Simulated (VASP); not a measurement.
**Ta4Ge: single point with PBE**

Ta4Ge:

```
Ta Ge
1.0
    -1.88045    1.88045    7.03383
     1.88045   -1.88045    7.03383
     1.88045    1.88045   -7.03383
Ta Ge
4 1
Direct
  0.40608 0.40608 0.00000
  0.59392 0.59392 0.00000
  0.75000 0.25000 0.50000
  0.25000 0.75000 0.50000
  0.00000 0.00000 0.00000
```

```
Program             : VASP 6.6.1
Task                : single point
Functional          : PBE
Potentials or basis : VASP PAW PBE potentials, release 64 (Ta_pv, Ge_d)
Cutoff              : 500 eV
k mesh              : 5 × 5 × 5
Occupations         : gaussian, width 0.2 eV
Spin                : no spin polarisation
```

The pressure is 0.5 GPa. The largest force is 0.056 eV/Å and the band gap on the k mesh is zero (band 29 reaches 5.48 eV, above the bottom of band 30 at 4.76 eV).

Forces on the atoms (eV/Å):
```
Ta   0.000  0.000  0.056
Ta   0.000  0.000 -0.056
Ta   0.000  0.000  0.000
Ta   0.000  0.000  0.000
Ge   0.000  0.000  0.000
```

Stress tensor (GPa, compression positive):
```
0.56 0.00 0.00
0.00 0.56 0.00
0.00 0.00 0.38
```

Levels at points of the mesh, in eV from the Fermi level:
| k point | band 27 | band 28 | band 29 | band 30 | band 31 | band 32 |
| --- | --- | --- | --- | --- | --- | --- |
| (0.00, 0.00, 0.00) | -1.60 | -0.57 | -0.36 | -0.36 | 1.40 | 1.40 |

It took 78 s on 1 thread of Intel(R) Xeon(R) 6975P-C (Granite Rapids) (shared host), peak memory 0.41 GiB.

Caveat: the k points lie up to 0.47 Å⁻¹ apart; spin-orbit coupling is left out, which moves the levels of the heavy elements.
